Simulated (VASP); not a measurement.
Wanted: the native input for a VASP 6.6.1 run.

| Item | Value |
| --- | --- |
| Task | single point |
| Functional | LDA |
| Potentials or basis | VASP PAW LDA potentials, release 64 (Si, O) |
| Cutoff | 520 eV |
| k mesh | 6 × 6 × 6 |
| Occupations | gaussian, width 0.02 eV |
| Spin | no spin polarisation |
| Dipole correction | no |
| Further INCAR settings | ALGO = Normal; EDIFF = 1e-06; NBANDS = 44 |

The structure of SiO2 lies in POSCAR:

```
SiO2
1.0
   -4.4553296906      4.4553296906      2.6073622167
    4.4553296906     -4.4553296906      2.6073622167
    4.4141620169      4.4964973644     -2.5832699397
Si O
4 8
Direct
    0.1757922243      0.1791095833      0.3538576073
    0.8247156342      0.1785697874      0.0033172343
    0.1752843658      0.8214302126     -0.0033172343
    0.8242077757      0.8208904167      0.6461423927
    0.5000000000      0.5000000000      0.5000000000
    0.0000000000      0.5000000000      0.0000000000
    0.5000000000      0.0000000000      0.0000000000
    0.0000000000      0.0000000000      0.5000000000
    0.0003991546      0.2162015714      0.2157998746
    0.7977098940     -0.0004616376      0.7981730142
    0.2022901060      0.0004616376      0.2018269858
   -0.0003991546      0.7837984286      0.7842001254
```

This cell differs from its parent crystal: shear of c along a, cell held: +1.0 %, then relaxed in part.

These files were run (other wordings do the same):

INCAR

```
  PREC = Accurate
  ENCUT = 520
  EDIFF = 1E-6
  ISMEAR = 0
  SIGMA = 0.02
  LREAL = False
  LASPH = True
  NELM = 100
  ALGO = Normal
  ISIF = 2
  LWAVE = False
  LCHARG = False
  GGA = CA
  NBANDS = 44
```

KPOINTS

```
Automatic mesh
0
Gamma
  6 6 6
```

Potentials or basis: VASP PAW LDA potentials, release 64 (Si, O).

The run is started by

```sh
$ cat potpaw_LDA.64/Si/POTCAR potpaw_LDA.64/O/POTCAR > POTCAR
$ mpirun -np 1 vasp_std > vasp.out
```

Results of the run:

```json
{
 "Pressure": "0.3 GPa",
 "Largest force": "0.029 eV/Å",
 "Band gap on the k mesh": "5.33 eV (least direct gap 5.34 eV)"
}
```

Caveat: the cell differs from its parent crystal (shear of c along a, cell held: +1.0 %, then relaxed in part).

It took 11 min on 1 thread of AMD EPYC 9R45 96-Core Processor (Zen 5), with other jobs on the host, peak memory 0.75 GiB.
